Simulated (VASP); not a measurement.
# Ga4As3N (I4/mmm) in VASP: relaxation of cell and atoms with PBE

Aim: the relaxation of cell and atoms of Ga4As3N with PBE.

All numbers are computed with VASP 6.6.1; they aren't measurements. Logs are shortened: lines on timing, memory, paths and dates and some standing lists are left out, and cuts for length are marked.

### 1 The cell of the first run

The structure is tetragonal, space group I4/mmm (No. 139). Conventional cell: a = 5.026 Å, b = 5.026 Å, c = 11.220 Å, α = 90.00°, β = 90.00°, γ = 90.00°. Within 3.3 Å of Ga (site symmetry mmm) lie 4 As at 2.51 to 2.80 Å and 2 N at 2.51 Å and 4 Ga at 3.19 Å. Within 2.7 Å of Ga (site symmetry 4mm) lie 1 N at 1.97 Å and 4 As at 2.65 Å. Within 3.6 Å of As (site symmetry -4m2) lie 6 Ga at 2.65 to 2.80 Å and 4 As at 3.55 Å. As (site symmetry 4/mmm) has 4 Ga at 2.51 Å within 3.3 Å. N (site symmetry 4/mmm) has 6 Ga at 1.97 to 2.51 Å within 2.6 Å.

### 2 Relaxation of cell and atoms, PBE

INCAR

```
SYSTEM = Ga4As3N
PREC     = Accurate       ! precision mode
ENCUT    = 600            ! plane-wave cutoff, eV
EDIFF    = 1E-7           ! SCF threshold, eV
ISMEAR   = 0              ! smearing method
SIGMA    = 0.1            ! smearing width, eV
LREAL    = .FALSE.        ! projectors in reciprocal space
LASPH    = .TRUE.         ! aspherical terms in the spheres
NELM     = 60             ! most SCF steps
ALGO     = Fast           ! electronic algorithm
ISIF     = 3              ! what is computed and relaxed
LWAVE    = .FALSE.        ! write WAVECAR
LCHARG   = .FALSE.        ! write CHGCAR
GGA      = PE             ! functional
IBRION   = 2              ! ionic algorithm
NSW      = 100            ! ionic steps
EDIFFG   = -0.01          ! ionic threshold
KPAR     = 4
```

KPOINTS

```
regular mesh
0
G
  10 10 10
  0 0 0
```

POSCAR

```
Ga4As3N
1.0
   -2.5127910148      2.5127910148      5.6099368662
    2.5127910148     -2.5127910148      5.6099368662
    2.5127910148      2.5127910148     -5.6099368662
Ga As N
4 3 1
Direct
    0.0000000000      0.5000000000      0.5000000000
    0.8245463720      0.8245463720      0.0000000000
    0.5000000000      0.0000000000      0.5000000000
    0.1754536280      0.1754536280      0.0000000000
    0.2500000000      0.7500000000      0.5000000000
    0.7500000000      0.2500000000      0.5000000000
    0.5000000000      0.5000000000      0.0000000000
    0.0000000000      0.0000000000      0.0000000000
```

Potentials or basis: VASP PAW PBE potentials, release 64 (Ga_d, As, N).

Command:

```sh
$ cat potpaw_PBE.64/Ga_d/POTCAR potpaw_PBE.64/As/POTCAR potpaw_PBE.64/N/POTCAR > POTCAR
$ mpirun -np 4 vasp_std > vasp.out
```

OUTCAR:

```text
SYSTEM = Ga4As3N
   PREC = Accurate
   ENCUT = 600
   EDIFF = 1E-7
   ISMEAR = 0
   LREAL = .FALSE.
   LASPH = .TRUE.
   NELM = 60
   ISIF = 3
   GGA = PE
   IBRION = 2
   NSW = 100
   EDIFFG = -0.01

 ion  position               nearest neighbor table
   1  0.000  0.500  0.500-   7 2.51   7 2.51   5 2.80   6 2.80
   2  0.825  0.825  0.000-   8 1.97   6 2.65   5 2.65   6 2.65   5 2.65
   3  0.500  0.000  0.500-   7 2.51   7 2.51   5 2.80   6 2.80
   4  0.175  0.175  0.000-   8 1.97   5 2.65   6 2.65   5 2.65   6 2.65
   5  0.250  0.750  0.500-   2 2.65   4 2.65   2 2.65   4 2.65   3 2.80   1 2.80
   6  0.750  0.250  0.500-   2 2.65   4 2.65   2 2.65   4 2.65   3 2.80   1 2.80
   7  0.500  0.500  0.000-   1 2.51   3 2.51   3 2.51   1 2.51
   8  0.000  0.000  0.000-   2 1.97   4 1.97

  LATTYP: Found a body centered tetragonal cell.
 ALAT       =     5.0255820296
 C/A-ratio  =     2.2325521037

  Lattice vectors:

 A1 = (  -2.5127910148,   2.5127910148,   5.6099368662)
 A2 = (   2.5127910148,  -2.5127910148,   5.6099368662)
 A3 = (   2.5127910148,   2.5127910148,  -5.6099368662)

Analysis of symmetry for initial positions (statically):
=====================================================================
 Subroutine PRICEL returns:
 Original cell was already a primitive cell.

 Routine SETGRP: Setting up the symmetry group for a
 body centered tetragonal supercell.

 Subroutine GETGRP returns: Found 16 space group operations
 (whereof 16 operations were pure point group operations)
 out of a pool of 16 trial point group operations.

The static configuration has the point symmetry D_4h.

Analysis of symmetry for dynamics (positions and initial velocities):
=====================================================================
 Subroutine PRICEL returns:
 Original cell was already a primitive cell.

 Routine SETGRP: Setting up the symmetry group for a
 body centered tetragonal supercell.

 Subroutine GETGRP returns: Found 16 space group operations
 (whereof 16 operations were pure point group operations)
 out of a pool of 16 trial point group operations.

The dynamic configuration has the point symmetry D_4h.

 Subroutine INISYM returns: Found 16 space group operations
 (whereof 16 operations are pure point group operations),
 and found     1 'primitive' translations

----------------------------------------------------------------------------------------

                                     Primitive cell

  volume of cell :     141.6872

  direct lattice vectors                    reciprocal lattice vectors
    -2.512791015  2.512791015  5.609936866     0.000000000  0.198981928  0.089127563
     2.512791015 -2.512791015  5.609936866     0.198981928  0.000000000  0.089127563
     2.512791015  2.512791015 -5.609936866     0.198981928  0.198981928  0.000000000

  length of vectors
     6.640755154  6.640755154  6.640755154     0.218031030  0.218031030  0.281402941

  position of ions in fractional coordinates (direct lattice)
     0.000000000  0.500000000  0.500000000
     0.824546372  0.824546372  0.000000000
     0.500000000  0.000000000  0.500000000
     0.175453628  0.175453628  0.000000000
     0.250000000  0.750000000  0.500000000
     0.750000000  0.250000000  0.500000000
     0.500000000  0.500000000  0.000000000
     0.000000000  0.000000000  0.000000000

  ion indices of the primitive-cell ions
   primitive index   ion index
                 1           1
                 2           2
                 3           3
                 4           4
                 5           5
                 6           6
                 7           7
                 8           8

----------------------------------------------------------------------------------------

 KPOINTS: regular mesh

Automatic generation of k-mesh.
 Grid dimensions read from file:
 generate k-points for:   10   10   10

 Generating k-lattice:

  Cartesian coordinates                     Fractional coordinates (reciprocal lattice)
     0.000000000  0.019898193  0.008912756     0.100000000 -0.000000000  0.000000000
     0.019898193  0.000000000  0.008912756    -0.000000000  0.100000000  0.000000000
     0.019898193  0.019898193  0.000000000     0.000000000  0.000000000  0.100000000

  Length of vectors
     0.021803103  0.021803103  0.028140294

  Shift w.r.t. Gamma in fractional coordinates (k-lattice)
     0.000000000  0.000000000  0.000000000

 Subroutine IBZKPT returns following result:
 ===========================================

 Found    102 irreducible k-points:

 Following reciprocal coordinates:
            Coordinates               Weight
  0.000000  0.000000  0.000000      1.000000
  0.100000 -0.000000  0.000000      8.000000
  0.200000 -0.000000  0.000000      8.000000
  0.300000  0.000000  0.000000      8.000000
  0.400000  0.000000  0.000000      8.000000
  0.500000 -0.000000  0.000000      4.000000
[... 16 lines left out ...]
  0.300000  0.300000  0.000000      8.000000
  0.400000  0.300000  0.000000     16.000000
 [... further k-points ...]
   k-points           NKPTS =    102   k-points in BZ     NKDIM =    102   number of bands    NBANDS=     43
   number of dos      NEDOS =    301   number of ions     NIONS =      8
   total plane-waves  NPLWV = 157464
   dimension x,y,z NGX =    54 NGY =   54 NGZ =   54
   dimension x,y,z NGXF=   108 NGYF=  108 NGZF=  108
   ions per type =               4   3   1
   NGX,Y,Z   is equivalent  to a cutoff of  13.52, 13.52, 13.52 a.u.
   NGXF,Y,Z  is equivalent  to a cutoff of  27.04, 27.04, 27.04 a.u.
 SYSTEM =  Ga4As3N
   PREC   = accura    normal or accurate (medium, high low for compatibility)
   ISTART =      0    job   : 0-new  1-cont  2-samecut
   ICHARG =      2    charge: 1-file 2-atom 10-const
   ISPIN  =      1    spin polarized calculation?
   LNONCOLLINEAR =      F non collinear calculations
   LSORBIT =      F    spin-orbit coupling
   LASPH  =      T    aspherical Exc in radial PAW
   ENCUT  =  600.0 eV  44.10 Ry    6.64 a.u.  13.26 13.26 13.26*2*pi/ulx,y,z
   NELM   =     60;   NELMIN=  2; NELMDL= -5     # of ELM steps
   EDIFF  = 0.1E-06   stopping-criterion for ELM
   LREAL  =      F    real-space projection
   EDIFFG = -.1E-01   stopping-criterion for IOM
   NSW    =    100    number of steps for IOM
   IBRION =      2    ionic relax: 0-MD 1-quasi-New 2-CG
   NFREE  =      1    steps in history (QN), initial steepest desc. (CG)
   ISIF   =      3    stress and relaxation
   ISYM   =      2    0-nonsym 1-usesym 2-fastsym
   POTIM  = 0.5000    time-step for ionic-motion
   TEBEG  =    0.0;   TEEND  =   0.0 temperature during run
   PSTRESS=    0.0 pullay stress
   NELECT =      72.0000    total number of electrons
   NUPDOWN=      -1.0000    fix difference up-down
   EMIN   =  10.00;   EMAX   =-10.00  energy-range for DOS
   EFERMI =   0.00;   METHOD = LEGACY
   ISMEAR =     0;   SIGMA  =   0.10  broadening in eV -4-tet -1-fermi 0-gaus
   EFERMI_NEDOS =   21; number of points for ismear=-14 and -15
   IALGO  =     68    algorithm
   IMIX   =      4    mixing-type and parameters
     AMIX     =   0.40;   BMIX     =  1.00
     AMIX_MAG =   1.60;   BMIX_MAG =  1.00
  volume/ion in A,a.u.               =      17.71       119.52
  Fermi-wavevector in a.u.,A,eV,Ry     =   1.306398  2.468734 23.220725  1.706675
  Thomas-Fermi vector in A             =   2.437202
   LORBIT       =      0    0 simple, 1 ext, 2 COOP (PROOUT), +10 PAW based schemes
   GGA     = PE    functional components
   LHFCALC =     F    Hartree Fock is set to
   AEXX    =    0.0000 exact exchange contribution
   IVDW    =     0    specifies the selected vdW correction
   LEPSILON=     F    determine dielectric tensor
   LRPA    =     F    only Hartree local field effects (RPA)
 conjugate gradient relaxation of ions
 non-spin polarized calculation
 RMM-DIIS sequential band-by-band and
 Gauss-broadening in eV      SIGMA  =   0.10
  energy-cutoff  :      600.00
  volume of cell :      141.69
 maximum number of plane-waves:      4770
 NGX is ok and might be reduce to    54

--------------------------------------- Ionic step        1  -------------------------------------------

 number of electron      72.0000009 magnetization

 Free energy of the ion-electron system (eV)
  ---------------------------------------------------
  ext. energy  EPLUGINS =         0.00000000
  ---------------------------------------------------
  free energy    TOTEN  =       -32.98543154 eV

  energy without entropy =      -32.96643081  energy(sigma->0) =      -32.97593118

------------------------ aborting loop because EDIFF is reached ----------------------------------------

  FORCE on cell =-STRESS in cart. coord.  units (eV):
  Direction    XX          YY          ZZ          XY          YZ          ZX
  --------------------------------------------------------------------------------------
  -------------------------------------------------------------------------------------
  Total       -0.1153313     -0.1153313     -0.1337654      0.0000000     -0.0000000     -0.0000000
  in kB       -1.3041489     -1.3041489     -1.5125988      0.0000000     -0.0000000     -0.0000000
  external PRESSURE =      -1.3736322 kB  Pullay stress =       0.0000000 kB
[... 237 lines left out ...]
  energy  without entropy=      -32.9669326141  energy(sigma->0) =      -32.97635557

--------------------------------------- Ionic step        7  -------------------------------------------

 number of electron      72.0000010 magnetization

 Free energy of the ion-electron system (eV)
  ---------------------------------------------------
  ext. energy  EPLUGINS =         0.00000000
  ---------------------------------------------------
  free energy    TOTEN  =       -32.98578175 eV

  energy without entropy =      -32.96690346  energy(sigma->0) =      -32.97634261

 E-fermi :   5.3501     XC(G=0): -10.7768

 val. band max:        5.3490822165   @ k =  -0.1000   0.1000   0.0000
 cond. band min:       5.3619842130   @ k =   0.2000   0.1000   0.1000
 fundamental gap:      0.0129019964
 Fermi energy:         5.3501010535

 k-point     1 :       0.0000    0.0000    0.0000
  band No.  band energies     occupation
      1     -10.2517      2.00000
      2      -9.7168      2.00000
      3      -9.5299      2.00000
      4      -9.5157      2.00000
      5      -9.5113      2.00000
      6      -9.5113      2.00000
[... 1093 lines left out ...]
     42       9.5977      0.00000
     43       9.7413      0.00000

 [... further k-points ...]

------------------------ aborting loop because EDIFF is reached ----------------------------------------

  FORCE on cell =-STRESS in cart. coord.  units (eV):
  Direction    XX          YY          ZZ          XY          YZ          ZX
  --------------------------------------------------------------------------------------
  -------------------------------------------------------------------------------------
  Total        0.0418241      0.0418241     -0.0691586      0.0000000      0.0000000      0.0000000
  in kB        0.4741440      0.4741440     -0.7840247      0.0000000      0.0000000      0.0000000
  external PRESSURE =       0.0547545 kB  Pullay stress =       0.0000000 kB
[... 23 lines left out ...]
  FREE ENERGIE OF THE ION-ELECTRON SYSTEM (eV)
  ---------------------------------------------------
  free  energy   TOTEN  =       -32.9857817508 eV

  energy  without entropy=      -32.9669034636  energy(sigma->0) =      -32.97634261

 reached required accuracy - stopping structural energy minimisation
```

Wall time 36 min (4 MPI ranks of Oxide Virtual Turin-like, shared host); peak memory 0.87 GiB.

What came out:

```yaml
Free_energy: -32.9858 eV
Relaxed_volume: 17.67 Å³/atom
Relaxed_cell: a = 6.633 Å, b = 6.633 Å, c = 6.633 Å, α = 135.50°, β = 135.50°, γ = 64.75°
Space_group_after_relaxing_to_0.1_Å: I4/mmm (No. 139)
Energy_gained_by_relaxing: 0.0 meV/atom
Ionic_steps: 7
Pressure_after_relaxing: 0.0 GPa
Band_gap_on_the_k_mesh: zero (bands 36 and 37 overlap by 2.07 eV)
```

Stress tensor (GPa, compression positive):
```
 0.05  0.00  0.00
 0.00  0.05  0.00
 0.00  0.00 -0.08
```

The path:
| step | energy change (eV) | largest force (eV/Å) | pressure (GPa) | volume (Å³) |
| --- | --- | --- | --- | --- |
| 1 | 0.0000 | 0.0341 | -0.14 | 141.69 |
| 2 | -0.0002 | 0.0291 | 0.01 | 141.38 |
| 3 | -0.0002 | 0.0276 | 0.10 | 141.30 |
| 4 | -0.0002 | 0.0304 | 0.03 | 141.34 |
| 5 | -0.0002 | 0.0281 | 0.06 | 141.32 |
| 6 | -0.0003 | 0.0110 | 0.02 | 141.33 |
| 7 | -0.0004 | 0.0002 | 0.01 | 141.33 |

Final structure:
```cif
data_structure
_symmetry_space_group_name_H-M 'P 1'
_symmetry_Int_Tables_number 1
_cell_length_a 6.6331
_cell_length_b 6.6331
_cell_length_c 6.6331
_cell_angle_alpha 135.505
_cell_angle_beta 135.505
_cell_angle_gamma 64.747
_cell_volume 141.33
loop_
_atom_site_label
_atom_site_type_symbol
_atom_site_fract_x
_atom_site_fract_y
_atom_site_fract_z
_atom_site_occupancy
Ga1 Ga 0.00000 0.50000 0.50000 1
Ga2 Ga 0.82406 0.82406 0.00000 1
Ga3 Ga 0.50000 0.00000 0.50000 1
Ga4 Ga 0.17594 0.17594 0.00000 1
As1 As 0.25000 0.75000 0.50000 1
As2 As 0.75000 0.25000 0.50000 1
As3 As 0.50000 0.50000 0.00000 1
N1 N 0.00000 0.00000 0.00000 1
```
